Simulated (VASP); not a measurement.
# HfO2 (t.b) (Fm-3m) in VASP: further runs

The runs below take HfO2 (t.b) through single point, with PBE.

Everything below comes from runs of VASP 6.6.1. Logs are shortened: lines on timing, memory, paths and dates and some standing lists are left out, and cuts for length are marked.

## Step 1: The cell of the first run

Symmetry: Fm-3m, No. 225, cubic system. Conventional cell: a = 5.097 Å, b = 5.097 Å, c = 5.097 Å, α = 90.00°, β = 90.00°, γ = 90.00°. Hf (site symmetry m-3m) has 8 O at 2.21 Å within 2.9 Å. O (site symmetry -43m) has 4 Hf at 2.21 Å and 6 O at 2.55 Å within 2.9 Å.

## Step 2: Single point, PBE

File INCAR:

```
PREC = Accurate
ENCUT = 600
EDIFF = 1E-6
ISMEAR = 0
SIGMA = 0.1
LREAL = F
LASPH = T
NELM = 120
ALGO = Normal
ISIF = 2
LWAVE = F
LCHARG = F
GGA = PE
NBANDS = 18
GGA_COMPAT = F
```

File KPOINTS:

```
regular mesh
0
Gamma
  8 8 8
```

File POSCAR:

```
HfO2
1.0
    0.0000000000      2.5482641019      2.5482641019
    2.5482641019      0.0000000000      2.5482641019
    2.5482641019      2.5482641019      0.0000000000
Hf O
1 2
Direct
    0.0000000000      0.0000000000      0.0000000000
    0.2500000000      0.2500000000      0.2500000000
    0.7500000000      0.7500000000      0.7500000000
```

Potentials or basis: VASP PAW PBE potentials, release 64 (Hf_pv, O).

Run with:

```
$ cat potpaw_PBE.64/Hf_pv/POTCAR potpaw_PBE.64/O/POTCAR > POTCAR
$ mpirun -np 1 vasp_std > vasp.out
```

OUTCAR:

```text
PREC = Accurate
   ENCUT = 600
   EDIFF = 1E-6
   ISMEAR = 0
   LREAL = F
   LASPH = T
   NELM = 120
   ISIF = 2
   GGA = PE

 ion  position               nearest neighbor table
   1  0.000  0.000  0.000-   3 2.21   3 2.21   3 2.21   2 2.21   3 2.21   2 2.21   2 2.21   2 2.21

   2  0.250  0.250  0.250-   1 2.21   1 2.21   1 2.21   1 2.21
   3  0.750  0.750  0.750-   1 2.21   1 2.21   1 2.21   1 2.21

  LATTYP: Found a face centered cubic cell.
 ALAT       =     5.0965282038

  Lattice vectors:

 A1 = (   0.0000000000,   2.5482641019,   2.5482641019)
 A2 = (   2.5482641019,   0.0000000000,   2.5482641019)
 A3 = (   2.5482641019,   2.5482641019,   0.0000000000)

Analysis of symmetry for initial positions (statically):
=====================================================================
 Subroutine PRICEL returns:
 Original cell was already a primitive cell.

 Routine SETGRP: Setting up the symmetry group for a
 face centered cubic supercell.

 Subroutine GETGRP returns: Found 48 space group operations
 (whereof 48 operations were pure point group operations)
 out of a pool of 48 trial point group operations.

The static configuration has the point symmetry O_h .

Analysis of symmetry for dynamics (positions and initial velocities):
=====================================================================
 Subroutine PRICEL returns:
 Original cell was already a primitive cell.

 Routine SETGRP: Setting up the symmetry group for a
 face centered cubic supercell.

 Subroutine GETGRP returns: Found 48 space group operations
 (whereof 48 operations were pure point group operations)
 out of a pool of 48 trial point group operations.

The dynamic configuration has the point symmetry O_h .

 Subroutine INISYM returns: Found 48 space group operations
 (whereof 48 operations are pure point group operations),
 and found     1 'primitive' translations

----------------------------------------------------------------------------------------

                                     Primitive cell

  volume of cell :      33.0951

  direct lattice vectors                    reciprocal lattice vectors
     0.000000000  2.548264102  2.548264102    -0.196212002  0.196212002  0.196212002
     2.548264102  0.000000000  2.548264102     0.196212002 -0.196212002  0.196212002
     2.548264102  2.548264102  0.000000000     0.196212002  0.196212002 -0.196212002

  length of vectors
     3.603789653  3.603789653  3.603789653     0.339849156  0.339849156  0.339849156

  position of ions in fractional coordinates (direct lattice)
     0.000000000  0.000000000  0.000000000
     0.250000000  0.250000000  0.250000000
     0.750000000  0.750000000  0.750000000

  ion indices of the primitive-cell ions
   primitive index   ion index
                 1           1
                 2           2
                 3           3

----------------------------------------------------------------------------------------

 KPOINTS: regular mesh

Automatic generation of k-mesh.
 Grid dimensions read from file:
 generate k-points for:    8    8    8

 Generating k-lattice:

  Cartesian coordinates                     Fractional coordinates (reciprocal lattice)
    -0.024526500  0.024526500  0.024526500     0.125000000  0.000000000  0.000000000
     0.024526500 -0.024526500  0.024526500     0.000000000  0.125000000  0.000000000
     0.024526500  0.024526500 -0.024526500     0.000000000  0.000000000  0.125000000

  Length of vectors
     0.042481144  0.042481144  0.042481144

  Shift w.r.t. Gamma in fractional coordinates (k-lattice)
     0.000000000  0.000000000  0.000000000

 Subroutine IBZKPT returns following result:
 ===========================================

 Found     29 irreducible k-points:

 Following reciprocal coordinates:
            Coordinates               Weight
  0.000000  0.000000  0.000000      1.000000
  0.125000  0.000000  0.000000      8.000000
  0.250000  0.000000  0.000000      8.000000
  0.375000  0.000000  0.000000      8.000000
  0.500000  0.000000  0.000000      4.000000
  0.125000  0.125000  0.000000      6.000000
[... 16 lines left out ...]
  0.500000  0.250000  0.125000     48.000000
 -0.375000  0.250000  0.125000     24.000000
 [... further k-points ...]
   k-points           NKPTS =     29   k-points in BZ     NKDIM =     29   number of bands    NBANDS=     18
   number of dos      NEDOS =    301   number of ions     NIONS =      3
   total plane-waves  NPLWV =  27000
   dimension x,y,z NGX =    30 NGY =   30 NGZ =   30
   dimension x,y,z NGXF=    60 NGYF=   60 NGZF=   60
   ions per type =               1   2
   NGX,Y,Z   is equivalent  to a cutoff of  13.84, 13.84, 13.84 a.u.
   NGXF,Y,Z  is equivalent  to a cutoff of  27.68, 27.68, 27.68 a.u.
 SYSTEM =  unknown system
   PREC   = accura    normal or accurate (medium, high low for compatibility)
   ISTART =      0    job   : 0-new  1-cont  2-samecut
   ICHARG =      2    charge: 1-file 2-atom 10-const
   ISPIN  =      1    spin polarized calculation?
   LNONCOLLINEAR =      F non collinear calculations
   LSORBIT =      F    spin-orbit coupling
   LASPH  =      T    aspherical Exc in radial PAW
   ENCUT  =  600.0 eV  44.10 Ry    6.64 a.u.   7.20  7.20  7.20*2*pi/ulx,y,z
   NELM   =    120;   NELMIN=  2; NELMDL= -5     # of ELM steps
   EDIFF  = 0.1E-05   stopping-criterion for ELM
   LREAL  =      F    real-space projection
   EDIFFG = 0.1E-04   stopping-criterion for IOM
   NSW    =      0    number of steps for IOM
   IBRION =     -1    ionic relax: 0-MD 1-quasi-New 2-CG
   NFREE  =      0    steps in history (QN), initial steepest desc. (CG)
   ISIF   =      2    stress and relaxation
   ISYM   =      2    0-nonsym 1-usesym 2-fastsym
   POTIM  = 0.5000    time-step for ionic-motion
   TEBEG  =    0.0;   TEEND  =   0.0 temperature during run
   PSTRESS=    0.0 pullay stress
   NELECT =      22.0000    total number of electrons
   NUPDOWN=      -1.0000    fix difference up-down
   EMIN   =  10.00;   EMAX   =-10.00  energy-range for DOS
   EFERMI =   0.00;   METHOD = LEGACY
   ISMEAR =     0;   SIGMA  =   0.10  broadening in eV -4-tet -1-fermi 0-gaus
   EFERMI_NEDOS =   21; number of points for ismear=-14 and -15
   IALGO  =     38    algorithm
   IMIX   =      4    mixing-type and parameters
     AMIX     =   0.40;   BMIX     =  1.00
     AMIX_MAG =   1.60;   BMIX_MAG =  1.00
  volume/ion in A,a.u.               =      11.03        74.45
  Fermi-wavevector in a.u.,A,eV,Ry     =   1.428767  2.699977 27.774579  2.041374
  Thomas-Fermi vector in A             =   2.548793
   LORBIT       =      0    0 simple, 1 ext, 2 COOP (PROOUT), +10 PAW based schemes
   GGA     = PE    functional components
   LHFCALC =     F    Hartree Fock is set to
   AEXX    =    0.0000 exact exchange contribution
   IVDW    =     0    specifies the selected vdW correction
   LEPSILON=     F    determine dielectric tensor
   LRPA    =     F    only Hartree local field effects (RPA)
 non-spin polarized calculation
 Gauss-broadening in eV      SIGMA  =   0.10
  energy-cutoff  :      600.00
  volume of cell :       33.10
 maximum number of plane-waves:      1124
 NGX is ok and might be reduce to    30
   NGX = 15   NGY = 15   NGZ = 15

 number of electron      21.9999994 magnetization

 Free energy of the ion-electron system (eV)
  ---------------------------------------------------
  ext. energy  EPLUGINS =         0.00000000
  ---------------------------------------------------
  free energy    TOTEN  =       -30.24908427 eV

  energy without entropy =      -30.24908427  energy(sigma->0) =      -30.24908427

 E-fermi :   4.5513     XC(G=0): -11.7548

 val. band max:        4.1437690179   @ k =   0.5000   0.5000   0.0000
 cond. band min:       7.9042494757   @ k =   0.5000   0.5000   0.0000
 fundamental gap:      3.7604804578
 Fermi energy:         4.5512695484

 k-point     1 :       0.0000    0.0000    0.0000
  band No.  band energies     occupation
      1     -25.6150      2.00000
      2     -25.6150      2.00000
      3     -25.6150      2.00000
      4     -14.4902      2.00000
      5     -11.5363      2.00000
      6      -1.1028      2.00000
[... 10 lines left out ...]
     17      14.3693      0.00000
     18      17.5434      0.00000

 k-point     2 :       0.1250    0.0000    0.0000
  band No.  band energies     occupation
      1     -25.6774      2.00000
      2     -25.6218      2.00000
      3     -25.6218      2.00000
      4     -14.2903      2.00000
      5     -11.6993      2.00000
      6      -0.9554      2.00000
[... 10 lines left out ...]
     17      14.1139      0.00000
     18      17.5072      0.00000

 k-point     3 :       0.2500    0.0000    0.0000
  band No.  band energies     occupation
      1     -25.8225      2.00000
      2     -25.6383      2.00000
      3     -25.6383      2.00000
      4     -13.8141      2.00000
      5     -12.0324      2.00000
      6      -0.5898      2.00000
[... 10 lines left out ...]
     17      13.6519      0.00000
     18      16.6505      0.00000

 k-point     4 :       0.3750    0.0000    0.0000
  band No.  band energies     occupation
      1     -25.9606      2.00000
      2     -25.6547      2.00000
      3     -25.6547      2.00000
      4     -13.3969      2.00000
      5     -12.2355      2.00000
      6      -0.2240      2.00000
[... 375 lines left out ...]
      4     -13.4080      2.00000
      5     -12.2792      2.00000
      6      -0.5976      2.00000
[... 10 lines left out ...]
     17      13.8481      0.00000
     18      17.1825      0.00000

 k-point    23 :       0.5000    0.2500    0.1250
  band No.  band energies     occupation
      1     -25.9344      2.00000
      2     -25.7558      2.00000
      3     -25.6779      2.00000
      4     -13.0309      2.00000
      5     -12.4368      2.00000
      6      -0.6015      2.00000
[... 10 lines left out ...]
     17      14.7889      0.00000
     18      17.0103      0.00000

 k-point    24 :      -0.3750    0.2500    0.1250
  band No.  band energies     occupation
      1     -25.9610      2.00000
      2     -25.7762      2.00000
      3     -25.6871      2.00000
      4     -12.9414      2.00000
      5     -12.4197      2.00000
      6      -0.6055      2.00000
[... 10 lines left out ...]
     17      15.0350      0.00000
     18      16.9829      0.00000

 [... further k-points ...]
[... 5 lines left out ...]
  --------------------------------------------------------------------------------------
  -------------------------------------------------------------------------------------
  Total       -0.7676943     -0.7676943     -0.7676943     -0.0000000      0.0000000      0.0000000
  in kB      -37.1651262    -37.1651262    -37.1651262     -0.0000000      0.0000000      0.0000000
  external PRESSURE =     -37.1651262 kB  Pullay stress =       0.0000000 kB

 VOLUME and BASIS-vectors are now :
 -----------------------------------------------------------------------------
  energy-cutoff  :      600.00
  volume of cell :       33.10
      direct lattice vectors                 reciprocal lattice vectors
     0.000000000  2.548264102  2.548264102    -0.196212002  0.196212002  0.196212002
     2.548264102  0.000000000  2.548264102     0.196212002 -0.196212002  0.196212002
     2.548264102  2.548264102  0.000000000     0.196212002  0.196212002 -0.196212002

 POSITION                                       TOTAL-FORCE (eV/Angst)
 -----------------------------------------------------------------------------------
      0.00000      0.00000      0.00000         0.000000      0.000000      0.000000
      1.27413      1.27413      1.27413        -0.000000     -0.000000      0.000000
      3.82240      3.82240      3.82240         0.000000      0.000000     -0.000000
 -----------------------------------------------------------------------------------
    total drift:                                0.000000     -0.000000      0.000000

  FREE ENERGIE OF THE ION-ELECTRON SYSTEM (eV)
  ---------------------------------------------------
  free  energy   TOTEN  =       -30.2490842676 eV

  energy  without entropy=      -30.2490842676  energy(sigma->0) =      -30.24908427
```

Run time: 23 s. Hardware: 1 thread of AMD EPYC 7R43 (Zen 3), shared host; peak memory 0.15 GiB.

Results:

| Property | Result |
| --- | --- |
| Free energy | -30.2491 eV |
| Pressure | -3.7 GPa |
| Band gap on the k mesh | 3.76 eV, direct |

Caveat: spin-orbit coupling is left out, which moves the levels of the heavy elements. PBE gaps usually lie below the measured ones, often by a third to a half.

## Step 3: Single point, PBE

File INCAR:

```
SYSTEM = HfO2
  PREC = Accurate
  ENCUT = 600
  EDIFF = 1E-6
  ISMEAR = 0
  SIGMA = 0.02
  LREAL = .False.
  LASPH = .True.
  NELM = 120
  ALGO = Normal
  ISIF = 2
  LWAVE = .False.
  LCHARG = .False.
  GGA = PE
  NBANDS = 18
  GGA_COMPAT = .False.
```

File KPOINTS:

```
Automatic mesh
0
Gamma
  8 8 8
  0 0 0
```

File POSCAR:

```
HfO2
1.0
    0.0000000000      2.5490413418      2.5490413418
    2.5490413418      0.0000000000      2.5490413418
    2.5490413418      2.5490413418      0.0000000000
Hf O
1 2
Direct
    0.0000000000      0.0000000000      0.0000000000
    0.2500000000      0.2500000000      0.2500000000
    0.7500000000      0.7500000000      0.7500000000
```

Potentials or basis: VASP PAW PBE potentials, release 64 (Hf_pv, O).

Run with:

```
$ cat potpaw_PBE.64/Hf_pv/POTCAR potpaw_PBE.64/O/POTCAR > POTCAR
$ mpirun -np 1 vasp_std > vasp.out
```

OUTCAR:

```text
SYSTEM = HfO2
   PREC = Accurate
   ENCUT = 600
   EDIFF = 1E-6
   ISMEAR = 0
   LREAL = .False.
   LASPH = .True.
   NELM = 120
   ISIF = 2
   GGA = PE

 ion  position               nearest neighbor table
   1  0.000  0.000  0.000-   3 2.21   3 2.21   3 2.21   2 2.21   2 2.21   2 2.21   3 2.21   2 2.21

   2  0.250  0.250  0.250-   1 2.21   1 2.21   1 2.21   1 2.21
   3  0.750  0.750  0.750-   1 2.21   1 2.21   1 2.21   1 2.21

  LATTYP: Found a face centered cubic cell.
 ALAT       =     5.0980826836

  Lattice vectors:

 A1 = (   0.0000000000,   2.5490413418,   2.5490413418)
 A2 = (   2.5490413418,   0.0000000000,   2.5490413418)
 A3 = (   2.5490413418,   2.5490413418,   0.0000000000)

Analysis of symmetry for initial positions (statically):
=====================================================================
 Subroutine PRICEL returns:
 Original cell was already a primitive cell.

 Routine SETGRP: Setting up the symmetry group for a
 face centered cubic supercell.

 Subroutine GETGRP returns: Found 48 space group operations
 (whereof 48 operations were pure point group operations)
 out of a pool of 48 trial point group operations.

[... 166 lines left out ...]

 val. band max:        4.1360325899   @ k =   0.5000   0.5000   0.0000
 cond. band min:       7.8940230152   @ k =   0.5000   0.5000   0.0000
 fundamental gap:      3.7579904253
 Fermi energy:         4.2494073916

 k-point     1 :       0.0000    0.0000    0.0000
  band No.  band energies     occupation
      1     -25.6270      2.00000
      2     -25.6270      2.00000
      3     -25.6270      2.00000
      4     -14.4923      2.00000
      5     -11.5429      2.00000
      6      -1.1050      2.00000
[... 481 lines left out ...]
      5     -12.4259      2.00000
      6      -0.6088      2.00000
[... 10 lines left out ...]
     17      15.0215      0.00000
     18      16.9619      0.00000

 [... further k-points ...]

------------------------ aborting loop because EDIFF is reached ----------------------------------------

  FORCE on cell =-STRESS in cart. coord.  units (eV):
  Direction    XX          YY          ZZ          XY          YZ          ZX
  --------------------------------------------------------------------------------------
  -------------------------------------------------------------------------------------
  Total       -0.8133442     -0.8133442     -0.8133442      0.0000000      0.0000000     -0.0000000
  in kB      -39.3390910    -39.3390910    -39.3390910      0.0000000      0.0000000     -0.0000000
  external PRESSURE =     -39.3390910 kB  Pullay stress =       0.0000000 kB

 VOLUME and BASIS-vectors are now :
 -----------------------------------------------------------------------------
  energy-cutoff  :      600.00
  volume of cell :       33.13
      direct lattice vectors                 reciprocal lattice vectors
     0.000000000  2.549041342  2.549041342    -0.196152174  0.196152174  0.196152174
     2.549041342  0.000000000  2.549041342     0.196152174 -0.196152174  0.196152174
     2.549041342  2.549041342  0.000000000     0.196152174  0.196152174 -0.196152174

 POSITION                                       TOTAL-FORCE (eV/Angst)
 -----------------------------------------------------------------------------------
      0.00000      0.00000      0.00000        -0.000000      0.000000     -0.000000
      1.27452      1.27452      1.27452         0.000000      0.000000      0.000000
      3.82356      3.82356      3.82356        -0.000000     -0.000000     -0.000000
 -----------------------------------------------------------------------------------
    total drift:                                0.000000     -0.000000      0.000000

  FREE ENERGIE OF THE ION-ELECTRON SYSTEM (eV)
  ---------------------------------------------------
  free  energy   TOTEN  =       -30.2485651429 eV

  energy  without entropy=      -30.2485651429  energy(sigma->0) =      -30.24856514
```

OSZICAR:

```text
N       E                     dE             d eps       ncg     rms          rms(c)
DAV:   1     0.985663890597E+02    0.98566E+02   -0.13783E+04  1044   0.136E+03
DAV:   2    -0.317123853229E+02   -0.13028E+03   -0.12606E+03  1360   0.305E+02
DAV:   3    -0.360291387761E+02   -0.43168E+01   -0.43020E+01  1204   0.487E+01
DAV:   4    -0.360543059153E+02   -0.25167E-01   -0.25162E-01  1290   0.404E+00
DAV:   5    -0.360544658880E+02   -0.15997E-03   -0.15997E-03  1196   0.311E-01    0.462E+01
DAV:   6    -0.303920878356E+02    0.56624E+01   -0.20481E+01  1062   0.322E+01    0.405E+01
DAV:   7    -0.302894416030E+02    0.10265E+00   -0.68156E-01  1196   0.681E+00    0.287E+01
DAV:   8    -0.302735126311E+02    0.15929E-01   -0.32700E-01  1124   0.521E+00    0.995E+00
DAV:   9    -0.302482404920E+02    0.25272E-01   -0.74236E-02  1100   0.233E+00    0.270E+00
DAV:  10    -0.302485148547E+02   -0.27436E-03   -0.35429E-03  1164   0.450E-01    0.160E-01
DAV:  11    -0.302485500599E+02   -0.35205E-04   -0.18754E-04  1178   0.116E-01    0.216E-01
DAV:  12    -0.302485642077E+02   -0.14148E-04   -0.41257E-05  1156   0.430E-02    0.160E-02
DAV:  13    -0.302485651429E+02   -0.93519E-06   -0.14982E-06  1118   0.926E-03
   1 F= -.30248565E+02 E0= -.30248565E+02  d E =-.731848E-18
```

Wall time 23 s (1 thread of AMD EPYC 7R43 (Zen 3), shared host); peak memory 0.15 GiB.

What came out:

| Property | Result |
| --- | --- |
| Free energy | -30.2486 eV |
| Pressure | -3.9 GPa |
| Band gap on the k mesh | 3.76 eV, direct |

Caveat: spin-orbit coupling is left out, which moves the levels of the heavy elements.
